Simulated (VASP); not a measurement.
# TePb (Fm-3m) in VASP: relaxation of cell and atoms with PBE

Aim: the relaxation of cell and atoms of TePb with PBE.

Everything below comes from runs of VASP 6.6.1. Logs are shortened: lines on timing, memory, paths and dates and some standing lists are left out, and cuts for length are marked.

## (1) The cell of the first run

It takes space group Fm-3m (No. 225, cubic). The conventional cell has a = 6.572 Å, b = 6.572 Å, c = 6.572 Å, α = 90.00°, β = 90.00°, γ = 90.00°. Within 4.3 Å of Te (site symmetry m-3m) lie 6 Pb at 3.29 Å. Within 4.3 Å of Pb (site symmetry m-3m) lie 6 Te at 3.29 Å.

## (2) Relaxation of cell and atoms, PBE

File INCAR:

```
SYSTEM = TePb
ALGO     = Normal         ! electronic algorithm
EDIFF    = 1E-7           ! SCF threshold, eV
EDIFFG   = -0.001         ! ionic threshold
ENCUT    = 500            ! plane-wave cutoff, eV
GGA      = PE             ! functional
GGA_COMPAT= .False.      
IBRION   = 2              ! ionic algorithm
ISIF     = 3              ! what is computed and relaxed
ISMEAR   = 0              ! smearing method
LASPH    = .True.         ! aspherical terms in the spheres
LCHARG   = .False.        ! write CHGCAR
LREAL    = .False.        ! projectors in reciprocal space
LWAVE    = .False.        ! write WAVECAR
NELM     = 120            ! most SCF steps
NELMIN   = 4            
NSW      = 80             ! ionic steps
PREC     = Accurate       ! precision mode
SIGMA    = 0.01           ! smearing width, eV
```

File KPOINTS:

```
k-points
0
Gamma
  8 8 8
  0 0 0
```

File POSCAR:

```
TePb
1.0
    0.0000000000      3.2860508018      3.2860508018
    3.2860508018      0.0000000000      3.2860508018
    3.2860508018      3.2860508018      0.0000000000
Te Pb
1 1
Direct
    0.5000000000      0.5000000000      0.5000000000
    0.0000000000      0.0000000000      0.0000000000
```

Potentials or basis: VASP PAW PBE potentials, release 64 (Te, Pb_d).

Run with:

```bash
$ cat potpaw_PBE.64/Te/POTCAR potpaw_PBE.64/Pb_d/POTCAR > POTCAR
$ mpirun -np 1 vasp_std > vasp.out
```

OUTCAR:

```text
SYSTEM = TePb
   EDIFF = 1E-7
   EDIFFG = -0.001
   ENCUT = 500
   GGA = PE
   IBRION = 2
   ISIF = 3
   ISMEAR = 0
   LASPH = .True.
   LREAL = .False.
   NELM = 120
   NELMIN = 4
   NSW = 80
   PREC = Accurate

 ion  position               nearest neighbor table
   1  0.500  0.500  0.500-   2 3.29   2 3.29   2 3.29   2 3.29   2 3.29   2 3.29
   2  0.000  0.000  0.000-   1 3.29   1 3.29   1 3.29   1 3.29   1 3.29   1 3.29

  LATTYP: Found a face centered cubic cell.
 ALAT       =     6.5721016036

  Lattice vectors:

 A1 = (   0.0000000000,   3.2860508018,   3.2860508018)
 A2 = (   3.2860508018,   0.0000000000,   3.2860508018)
 A3 = (   3.2860508018,   3.2860508018,   0.0000000000)

Analysis of symmetry for initial positions (statically):
=====================================================================
 Subroutine PRICEL returns:
 Original cell was already a primitive cell.

 Routine SETGRP: Setting up the symmetry group for a
 face centered cubic supercell.

 Subroutine GETGRP returns: Found 48 space group operations
 (whereof 48 operations were pure point group operations)
 out of a pool of 48 trial point group operations.

The static configuration has the point symmetry O_h .

Analysis of symmetry for dynamics (positions and initial velocities):
=====================================================================
 Subroutine PRICEL returns:
 Original cell was already a primitive cell.

 Routine SETGRP: Setting up the symmetry group for a
 face centered cubic supercell.

 Subroutine GETGRP returns: Found 48 space group operations
 (whereof 48 operations were pure point group operations)
 out of a pool of 48 trial point group operations.

The dynamic configuration has the point symmetry O_h .

 Subroutine INISYM returns: Found 48 space group operations
 (whereof 48 operations are pure point group operations),
 and found     1 'primitive' translations

----------------------------------------------------------------------------------------

                                     Primitive cell

  volume of cell :      70.9664

  direct lattice vectors                    reciprocal lattice vectors
     0.000000000  3.286050802  3.286050802    -0.152158329  0.152158329  0.152158329
     3.286050802  0.000000000  3.286050802     0.152158329 -0.152158329  0.152158329
     3.286050802  3.286050802  0.000000000     0.152158329  0.152158329 -0.152158329

  length of vectors
     4.647177611  4.647177611  4.647177611     0.263545957  0.263545957  0.263545957

  position of ions in fractional coordinates (direct lattice)
[... 98 lines left out ...]
     AMIX     =   0.40;   BMIX     =  1.00
     AMIX_MAG =   1.60;   BMIX_MAG =  1.00
  volume/ion in A,a.u.               =      35.48       239.45
  Fermi-wavevector in a.u.,A,eV,Ry     =   1.073332  2.028303 15.674464  1.152041
  Thomas-Fermi vector in A             =   2.209128
   LORBIT       =      0    0 simple, 1 ext, 2 COOP (PROOUT), +10 PAW based schemes
   GGA     = PE    functional components
   LHFCALC =     F    Hartree Fock is set to
   AEXX    =    0.0000 exact exchange contribution
   IVDW    =     0    specifies the selected vdW correction
   LEPSILON=     F    determine dielectric tensor
   LRPA    =     F    only Hartree local field effects (RPA)
 conjugate gradient relaxation of ions
 non-spin polarized calculation
 Gauss-broadening in eV      SIGMA  =   0.01
  energy-cutoff  :      500.00
  volume of cell :       70.97
 maximum number of plane-waves:      1826
 NGX is ok and might be reduce to    36

--------------------------------------- Ionic step        1  -------------------------------------------

 number of electron      19.9999999 magnetization

 Free energy of the ion-electron system (eV)
  ---------------------------------------------------
  ext. energy  EPLUGINS =         0.00000000
  ---------------------------------------------------
  free energy    TOTEN  =        -7.52301352 eV

  energy without entropy =       -7.52301352  energy(sigma->0) =       -7.52301352

------------------------ aborting loop because EDIFF is reached ----------------------------------------

  FORCE on cell =-STRESS in cart. coord.  units (eV):
  Direction    XX          YY          ZZ          XY          YZ          ZX
  --------------------------------------------------------------------------------------
  -------------------------------------------------------------------------------------
  Total       -0.0340252     -0.0340252     -0.0340252      0.0000000     -0.0000000     -0.0000000
  in kB       -0.7681711     -0.7681711     -0.7681711      0.0000000     -0.0000000     -0.0000000
  external PRESSURE =      -0.7681711 kB  Pullay stress =       0.0000000 kB
[... 59 lines left out ...]
--------------------------------------- Ionic step        3  -------------------------------------------

 number of electron      19.9999999 magnetization

 Free energy of the ion-electron system (eV)
  ---------------------------------------------------
  ext. energy  EPLUGINS =         0.00000000
  ---------------------------------------------------
  free energy    TOTEN  =        -7.52305189 eV

  energy without entropy =       -7.52305189  energy(sigma->0) =       -7.52305189

 E-fermi :   5.0767     XC(G=0):  -9.0832

 val. band max:        5.0055584278   @ k =   0.5000   0.0000   0.0000
 cond. band min:       5.8362628650   @ k =   0.5000   0.0000   0.0000
 fundamental gap:      0.8307044372
 Fermi energy:         5.0767302438

 k-point     1 :       0.0000    0.0000    0.0000
  band No.  band energies     occupation
      1     -11.6384      2.00000
      2     -11.6384      2.00000
      3     -11.6328      2.00000
      4     -11.6328      2.00000
      5     -11.6328      2.00000
      6      -6.6151      2.00000
      7      -0.7028      2.00000
      8       3.8472      2.00000
      9       3.8472      2.00000
     10       3.8472      2.00000
     11       9.0326      0.00000
     12       9.0326      0.00000
     13       9.0326      0.00000
     14      10.9183      0.00000
[... 377 lines left out ...]
      1     -11.6606      2.00000
      2     -11.6444      2.00000
      3     -11.6274      2.00000
      4     -11.6229      2.00000
      5     -11.6164      2.00000
      6      -5.1404      2.00000
      7      -3.0984      2.00000
      8       2.5064      2.00000
      9       2.6911      2.00000
     10       4.6320      2.00000
     11       6.4280      0.00000
     12       8.5363      0.00000
     13       8.9428      0.00000
     14      11.8952      0.00000

 [... further k-points ...]
[... 5 lines left out ...]
  --------------------------------------------------------------------------------------
  -------------------------------------------------------------------------------------
  Total        0.0009229      0.0009229      0.0009229      0.0000000      0.0000000      0.0000000
  in kB        0.0208811      0.0208811      0.0208811      0.0000000      0.0000000      0.0000000
  external PRESSURE =       0.0208811 kB  Pullay stress =       0.0000000 kB
[... 17 lines left out ...]
  FREE ENERGIE OF THE ION-ELECTRON SYSTEM (eV)
  ---------------------------------------------------
  free  energy   TOTEN  =        -7.5230518878 eV

  energy  without entropy=       -7.5230518878  energy(sigma->0) =       -7.52305189

 reached required accuracy - stopping structural energy minimisation
```

CONTCAR:

```text
TePb
   1.00000000000000
     0.0000000000000000    3.2837113516206649    3.2837113516206649
     3.2837113516206649    0.0000000000000000    3.2837113516206649
     3.2837113516206649    3.2837113516206649    0.0000000000000000
  Te              Pb
     1     1
Direct
     0.5000000000000000    0.5000000000000000    0.5000000000000000
     0.0000000000000000    0.0000000000000000    0.0000000000000000

  0.00000000E+00  0.00000000E+00  0.00000000E+00
  0.00000000E+00  0.00000000E+00  0.00000000E+00
```

Run time: 49 s. Hardware: 1 thread of Intel Xeon (Emerald Rapids), shared host; peak memory 0.22 GiB.

What came out:

```yaml
Free_energy: -7.5231 eV
Relaxed_volume: 35.41 Å³/atom
Relaxed_cell: a = 4.644 Å, b = 4.644 Å, c = 4.644 Å, α = 60.00°, β = 60.00°, γ = 60.00°
Space_group_after_relaxing_to_0.1_Å: Fm-3m (No. 225)
Energy_gained_by_relaxing: 0.0 meV/atom
Ionic_steps: 3
Pressure_after_relaxing: 0.0 GPa
Band_gap_on_the_k_mesh: 0.83 eV
```

Final structure:
```cif
data_structure
_symmetry_space_group_name_H-M 'P 1'
_symmetry_Int_Tables_number 1
_cell_length_a 4.6439
_cell_length_b 4.6439
_cell_length_c 4.6439
_cell_angle_alpha 60.000
_cell_angle_beta 60.000
_cell_angle_gamma 60.000
_cell_volume 70.81
loop_
_atom_site_label
_atom_site_type_symbol
_atom_site_fract_x
_atom_site_fract_y
_atom_site_fract_z
_atom_site_occupancy
Te1 Te 0.50000 0.50000 0.50000 1
Pb1 Pb 0.00000 0.00000 0.00000 1
```

Levels at points of the mesh, in eV from the valence-band top:
| k point | band 6 | band 7 | band 8 | band 9 | band 10 | band 11 | band 12 | band 13 | band 14 |
| --- | --- | --- | --- | --- | --- | --- | --- | --- | --- |
| (0.00, 0.00, 0.00) | -11.62 | -5.71 | -1.16 | -1.16 | -1.16 | 4.03 | 4.03 | 4.03 | 5.91 |
| (0.50, 0.00, 0.00) | -10.31 | -8.34 | -0.73 | -0.73 | 0.00 | 0.83 | 1.39 | 1.39 | 8.34 |
| (0.50, 0.50, 0.00) | -10.11 | -7.22 | -4.12 | -2.52 | -2.52 | 3.51 | 5.31 | 5.31 | 6.44 |

Caveat: spin-orbit coupling is left out, which moves the levels of the heavy elements.
